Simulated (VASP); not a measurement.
# MnO2 (fluorite type) (Fm-3m) in VASP: notebook

Runs on MnO2 (fluorite type). Level: PBE. Tasks: single point.

Program: VASP 6.6.1. These are calculated values, not measurements. Logs are shortened: lines on timing, memory, paths and dates and some standing lists are left out, and cuts for length are marked.

## (1) The cell of the first run

It takes space group Fm-3m (No. 225, cubic). The conventional cell has a = 4.557 Å, b = 4.557 Å, c = 4.557 Å, α = 90.00°, β = 90.00°, γ = 90.00°. Within 2.6 Å of Mn (site symmetry m-3m) lie 8 O at 1.97 Å. Within 2.6 Å of O (site symmetry -43m) lie 4 Mn at 1.97 Å and 6 O at 2.28 Å.

## (2) Single point, PBE

INCAR reads:

```
PREC     = Accurate       # precision mode
ENCUT    = 520            # plane-wave cutoff, eV
EDIFF    = 1E-7           # SCF threshold, eV
ISMEAR   = -1             # smearing method
SIGMA    = 0.06122561905347299 # smearing width, eV
LREAL    = F              # projectors in reciprocal space
LASPH    = T              # aspherical terms in the spheres
NELM     = 80             # most SCF steps
ALGO     = Normal         # electronic algorithm
ISIF     = 2              # what is computed and relaxed
LWAVE    = F              # write WAVECAR
LCHARG   = F              # write CHGCAR
GGA      = PE             # functional
NBANDS   = 20             # bands
```

KPOINTS reads:

```
Automatic mesh
0
Gamma
  21 21 21
```

POSCAR reads:

```
MnO2
1.0
    0.0000000000      2.2786777431      2.2786777431
    2.2786777431      0.0000000000      2.2786777431
    2.2786777431      2.2786777431      0.0000000000
Mn O
1 2
Direct
    0.0000000000      0.0000000000      0.0000000000
    0.2500000000      0.2500000000      0.2500000000
    0.7500000000      0.7500000000      0.7500000000
```

Potentials or basis: VASP PAW PBE potentials, release 64 (Mn_pv, O).

Launch:

```sh
> cat potpaw_PBE.64/Mn_pv/POTCAR potpaw_PBE.64/O/POTCAR > POTCAR
> mpirun -np 1 vasp_std > vasp.out
```

OUTCAR:

```text
PREC = Accurate
   ENCUT = 520
   EDIFF = 1E-7
   ISMEAR = -1
   LREAL = F
   LASPH = T
   NELM = 80
   ISIF = 2
   GGA = PE

 ion  position               nearest neighbor table
   1  0.000  0.000  0.000-   2 1.97   3 1.97   3 1.97   3 1.97   3 1.97   2 1.97   2 1.97   2 1.97

   2  0.250  0.250  0.250-   1 1.97   1 1.97   1 1.97   1 1.97
   3  0.750  0.750  0.750-   1 1.97   1 1.97   1 1.97   1 1.97

  LATTYP: Found a face centered cubic cell.
 ALAT       =     4.5573554862

  Lattice vectors:

 A1 = (   0.0000000000,   2.2786777431,   2.2786777431)
 A2 = (   2.2786777431,   0.0000000000,   2.2786777431)
 A3 = (   2.2786777431,   2.2786777431,   0.0000000000)

Analysis of symmetry for initial positions (statically):
=====================================================================
 Subroutine PRICEL returns:
 Original cell was already a primitive cell.

 Routine SETGRP: Setting up the symmetry group for a
 face centered cubic supercell.

 Subroutine GETGRP returns: Found 48 space group operations
 (whereof 48 operations were pure point group operations)
 out of a pool of 48 trial point group operations.

The static configuration has the point symmetry O_h .

Analysis of symmetry for dynamics (positions and initial velocities):
=====================================================================
 Subroutine PRICEL returns:
 Original cell was already a primitive cell.

 Routine SETGRP: Setting up the symmetry group for a
 face centered cubic supercell.

 Subroutine GETGRP returns: Found 48 space group operations
 (whereof 48 operations were pure point group operations)
 out of a pool of 48 trial point group operations.

The dynamic configuration has the point symmetry O_h .

 Subroutine INISYM returns: Found 48 space group operations
 (whereof 48 operations are pure point group operations),
 and found     1 'primitive' translations

----------------------------------------------------------------------------------------

                                     Primitive cell

  volume of cell :      23.6635

  direct lattice vectors                    reciprocal lattice vectors
     0.000000000  2.278677743  2.278677743    -0.219425499  0.219425499  0.219425499
     2.278677743  0.000000000  2.278677743     0.219425499 -0.219425499  0.219425499
     2.278677743  2.278677743  0.000000000     0.219425499  0.219425499 -0.219425499

  length of vectors
     3.222536969  3.222536969  3.222536969     0.380056112  0.380056112  0.380056112

  position of ions in fractional coordinates (direct lattice)
     0.000000000  0.000000000  0.000000000
     0.250000000  0.250000000  0.250000000
     0.750000000  0.750000000  0.750000000

  ion indices of the primitive-cell ions
   primitive index   ion index
                 1           1
                 2           2
                 3           3

----------------------------------------------------------------------------------------

 KPOINTS: Automatic mesh

Automatic generation of k-mesh.
 Grid dimensions read from file:
 generate k-points for:   21   21   21

 Generating k-lattice:

  Cartesian coordinates                     Fractional coordinates (reciprocal lattice)
    -0.010448833  0.010448833  0.010448833     0.047619048  0.000000000  0.000000000
     0.010448833 -0.010448833  0.010448833     0.000000000  0.047619048  0.000000000
     0.010448833  0.010448833 -0.010448833     0.000000000  0.000000000  0.047619048

  Length of vectors
     0.018097910  0.018097910  0.018097910

  Shift w.r.t. Gamma in fractional coordinates (k-lattice)
     0.000000000  0.000000000  0.000000000

 Subroutine IBZKPT returns following result:
 ===========================================

 Found    286 irreducible k-points:

 Following reciprocal coordinates:
            Coordinates               Weight
  0.000000  0.000000  0.000000      1.000000
  0.047619  0.000000  0.000000      8.000000
  0.095238  0.000000  0.000000      8.000000
  0.142857  0.000000  0.000000      8.000000
  0.190476  0.000000  0.000000      8.000000
  0.238095  0.000000  0.000000      8.000000
[... 16 lines left out ...]
 -0.428571  0.047619  0.000000     24.000000
 -0.380952  0.047619  0.000000     24.000000
 [... further k-points ...]
   k-points           NKPTS =    286   k-points in BZ     NKDIM =    286   number of bands    NBANDS=     20
   number of dos      NEDOS =    301   number of ions     NIONS =      3
   total plane-waves  NPLWV =  13824
   dimension x,y,z NGX =    24 NGY =   24 NGZ =   24
   dimension x,y,z NGXF=    48 NGYF=   48 NGZF=   48
   ions per type =               1   2
   NGX,Y,Z   is equivalent  to a cutoff of  12.38, 12.38, 12.38 a.u.
   NGXF,Y,Z  is equivalent  to a cutoff of  24.76, 24.76, 24.76 a.u.
 SYSTEM =  unknown system
   PREC   = accura    normal or accurate (medium, high low for compatibility)
   ISTART =      0    job   : 0-new  1-cont  2-samecut
   ICHARG =      2    charge: 1-file 2-atom 10-const
   ISPIN  =      1    spin polarized calculation?
   LNONCOLLINEAR =      F non collinear calculations
   LSORBIT =      F    spin-orbit coupling
   LASPH  =      T    aspherical Exc in radial PAW
   ENCUT  =  520.0 eV  38.22 Ry    6.18 a.u.   5.99  5.99  5.99*2*pi/ulx,y,z
   NELM   =     80;   NELMIN=  2; NELMDL= -5     # of ELM steps
   EDIFF  = 0.1E-06   stopping-criterion for ELM
   LREAL  =      F    real-space projection
   EDIFFG = 0.1E-05   stopping-criterion for IOM
   NSW    =      0    number of steps for IOM
   IBRION =     -1    ionic relax: 0-MD 1-quasi-New 2-CG
   NFREE  =      0    steps in history (QN), initial steepest desc. (CG)
   ISIF   =      2    stress and relaxation
   ISYM   =      2    0-nonsym 1-usesym 2-fastsym
   POTIM  = 0.5000    time-step for ionic-motion
   TEBEG  =    0.0;   TEEND  =   0.0 temperature during run
   PSTRESS=    0.0 pullay stress
   NELECT =      25.0000    total number of electrons
   NUPDOWN=      -1.0000    fix difference up-down
   EMIN   =  10.00;   EMAX   =-10.00  energy-range for DOS
   EFERMI =   0.00;   METHOD = LEGACY
   ISMEAR =    -1;   SIGMA  =   0.06  broadening in eV -4-tet -1-fermi 0-gaus
   EFERMI_NEDOS =   21; number of points for ismear=-14 and -15
   IALGO  =     38    algorithm
   IMIX   =      4    mixing-type and parameters
     AMIX     =   0.40;   BMIX     =  1.00
     AMIX_MAG =   1.60;   BMIX_MAG =  1.00
  volume/ion in A,a.u.               =       7.89        53.23
  Fermi-wavevector in a.u.,A,eV,Ry     =   1.667357  3.150848 37.825275  2.780079
  Thomas-Fermi vector in A             =   2.753393
   LORBIT       =      0    0 simple, 1 ext, 2 COOP (PROOUT), +10 PAW based schemes
   GGA     = PE    functional components
   LHFCALC =     F    Hartree Fock is set to
   AEXX    =    0.0000 exact exchange contribution
   IVDW    =     0    specifies the selected vdW correction
   LEPSILON=     F    determine dielectric tensor
   LRPA    =     F    only Hartree local field effects (RPA)
 non-spin polarized calculation
  energy-cutoff  :      520.00
  volume of cell :       23.66
 maximum number of plane-waves:       650
   NGX = 11   NGY = 11   NGZ = 11

 number of electron      25.0000024 magnetization

 Free energy of the ion-electron system (eV)
  ---------------------------------------------------
  ext. energy  EPLUGINS =         0.00000000
  ---------------------------------------------------
  free energy    TOTEN  =       -22.08456394 eV

  energy without entropy =      -22.02792852  energy(sigma->0) =      -22.05624623

 E-fermi :   7.7087     XC(G=0): -13.1355

 val. band max:        7.7082298758   @ k =   0.4286   0.3333   0.0476
 cond. band min:       7.7089781259   @ k =   0.4762   0.2857   0.0000
 fundamental gap:      0.0007482502
 Fermi energy:         7.7087271517

 k-point     1 :       0.0000    0.0000    0.0000
  band No.  band energies     occupation
      1     -40.8793      2.00000
      2     -40.8793      2.00000
      3     -40.8793      2.00000
      4     -13.7707      2.00000
      5      -8.5403      2.00000
      6       0.5546      2.00000
[... 12 lines left out ...]
     19      21.5459      0.00000
     20      21.5459      0.00000

 k-point     2 :       0.0476    0.0000    0.0000
  band No.  band energies     occupation
      1     -40.8809      2.00000
      2     -40.8795      2.00000
      3     -40.8795      2.00000
      4     -13.7414      2.00000
      5      -8.5860      2.00000
      6       0.5761      2.00000
[... 12 lines left out ...]
     19      21.6267      0.00000
     20      21.6267      0.00000

 k-point     3 :       0.0952    0.0000    0.0000
  band No.  band energies     occupation
      1     -40.8856      2.00000
      2     -40.8802      2.00000
      3     -40.8802      2.00000
      4     -13.6529      2.00000
      5      -8.7175      2.00000
      6       0.6396      2.00000
[... 12 lines left out ...]
     19      21.8660      0.00000
     20      21.8660      0.00000

 k-point     4 :       0.1429    0.0000    0.0000
  band No.  band energies     occupation
      1     -40.8929      2.00000
      2     -40.8812      2.00000
      3     -40.8812      2.00000
      4     -13.5086      2.00000
      5      -8.9204      2.00000
      6       0.7417      2.00000
[... 12 lines left out ...]
     19      22.2548      0.00000
     20      22.2548      0.00000

 k-point     5 :       0.1905    0.0000    0.0000
  band No.  band energies     occupation
      1     -40.9022      2.00000
      2     -40.8826      2.00000
      3     -40.8826      2.00000
      4     -13.3138      2.00000
      5      -9.1756      2.00000
      6       0.8766      2.00000
[... 12 lines left out ...]
     19      22.7789      0.00000
     20      22.7789      0.00000
[... 353 lines left out ...]
      6       1.6041      2.00000
[... 12 lines left out ...]
     19      26.9005      0.00000
     20      27.0636      0.00000

 k-point    22 :      -0.4762    0.0476    0.0000
  band No.  band energies     occupation
      1     -40.9505      2.00000
      2     -40.8908      2.00000
      3     -40.8898      2.00000
      4     -11.5521      2.00000
      5     -11.0331      2.00000
      6       1.5772      2.00000
[... 12 lines left out ...]
     19      27.1426      0.00000
     20      27.2744      0.00000

 k-point    23 :      -0.4286    0.0476    0.0000
  band No.  band energies     occupation
      1     -40.9484      2.00000
      2     -40.8907      2.00000
      3     -40.8893      2.00000
      4     -11.7608      2.00000
      5     -10.8267      2.00000
      6       1.5019      2.00000
[... 12 lines left out ...]
     19      26.7579      0.00000
     20      26.8133      0.00000

 k-point    24 :      -0.3810    0.0476    0.0000
  band No.  band energies     occupation
      1     -40.9434      2.00000
      2     -40.8901      2.00000
      3     -40.8883      2.00000
      4     -12.0642      2.00000
      5     -10.5262      2.00000
      6       1.3909      2.00000
[... 12 lines left out ...]
     19      26.0387      0.00000
     20      26.0864      0.00000

 [... further k-points ...]
[... 5 lines left out ...]
  --------------------------------------------------------------------------------------
  -------------------------------------------------------------------------------------
  Total        2.0007221      2.0007221      2.0007221     -0.0000000     -0.0000000      0.0000000
  in kB      135.4623592    135.4623592    135.4623592     -0.0000000     -0.0000000      0.0000000
  external PRESSURE =     135.4623592 kB  Pullay stress =       0.0000000 kB

 VOLUME and BASIS-vectors are now :
 -----------------------------------------------------------------------------
  energy-cutoff  :      520.00
  volume of cell :       23.66
      direct lattice vectors                 reciprocal lattice vectors
     0.000000000  2.278677743  2.278677743    -0.219425499  0.219425499  0.219425499
     2.278677743  0.000000000  2.278677743     0.219425499 -0.219425499  0.219425499
     2.278677743  2.278677743  0.000000000     0.219425499  0.219425499 -0.219425499

 POSITION                                       TOTAL-FORCE (eV/Angst)
 -----------------------------------------------------------------------------------
      0.00000      0.00000      0.00000        -0.000000      0.000000      0.000000
      1.13934      1.13934      1.13934         0.000000      0.000000     -0.000000
      3.41802      3.41802      3.41802        -0.000000     -0.000000     -0.000000
 -----------------------------------------------------------------------------------
    total drift:                               -0.000000      0.000000      0.000000

  FREE ENERGIE OF THE ION-ELECTRON SYSTEM (eV)
  ---------------------------------------------------
  free  energy   TOTEN  =       -22.0845639371 eV

  energy  without entropy=      -22.0279285207  energy(sigma->0) =      -22.05624623
```

It took 3 min on 1 thread of Intel Xeon 8259CL, shared host; peak memory 0.24 GiB.

Results:

```yaml
Free_energy: -22.0846 eV
Pressure: 13.5 GPa
Band_gap_on_the_k_mesh: zero (an odd number of electrons rules out a gap without spin polarisation)
```

Levels at points of the mesh, in eV from the Fermi level:
| k point | band 11 | band 12 | band 13 | band 14 | band 15 | band 16 |
| --- | --- | --- | --- | --- | --- | --- |
| (0.00, 0.00, 0.00) | -1.40 | -0.87 | -0.87 | 3.20 | 3.20 | 3.20 |

Caveat: the cell stands under pressure; an odd number of electrons without spin polarisation forces a metal; a magnetic or distorted state may lie lower; the run has no spin polarisation; semilocal functionals often make such compounds metallic where correlation or magnetic order opens a gap, which also shifts bond lengths. With open d or f shells a metallic result of PBE can be an artefact of self-interaction; +U or a hybrid may open a gap.

## (3) Single point, PBE

INCAR reads:

```
SYSTEM = MnO2
PREC = Accurate
ENCUT = 520
EDIFF = 1E-7
ISMEAR = -1
SIGMA = 0.06122561905347299
LREAL = .FALSE.
LASPH = .TRUE.
NELM = 100
ALGO = Normal
ISIF = 2
LWAVE = .FALSE.
LCHARG = .TRUE.
GGA = PE
LELF = .TRUE.
LVHAR = .TRUE.
NBANDS = 20
```

KPOINTS reads:

```
regular mesh
0
G
  21 21 21
  0 0 0
```

POSCAR is that of step 2.

Potentials or basis: VASP PAW PBE potentials, release 64 (Mn_pv, O).

Launch:

```sh
> cat potpaw_PBE.64/Mn_pv/POTCAR potpaw_PBE.64/O/POTCAR > POTCAR
> mpirun -np 1 vasp_std > vasp.out
```

Wall time 3.1 min (1 thread of Intel Xeon 8259CL, shared host); peak memory 0.23 GiB.

Results (log left out):

```
Free energy            : -22.0846 eV
Pressure               : 13.5 GPa
Band gap on the k mesh : zero (an odd number of electrons rules out a gap without spin polarisation)
```

Levels at points of the mesh, in eV from the Fermi level:
| k point | band 10 | band 11 | band 12 | band 13 | band 14 | band 15 | band 16 | band 17 |
| --- | --- | --- | --- | --- | --- | --- | --- | --- |
| (0.00, 0.00, 0.00) | -1.40 | -1.40 | -0.87 | -0.87 | 3.20 | 3.20 | 3.20 | 8.50 |

Caveat: the cell stands under pressure; an odd number of electrons without spin polarisation forces a metal; a magnetic or distorted state may lie lower; the run has no spin polarisation; semilocal functionals often make such compounds metallic where correlation or magnetic order opens a gap, which also shifts bond lengths. Spin polarisation is off, so any magnetic state and its effect on volume and gap are missing.

(Part 1 of 2 ends here.)
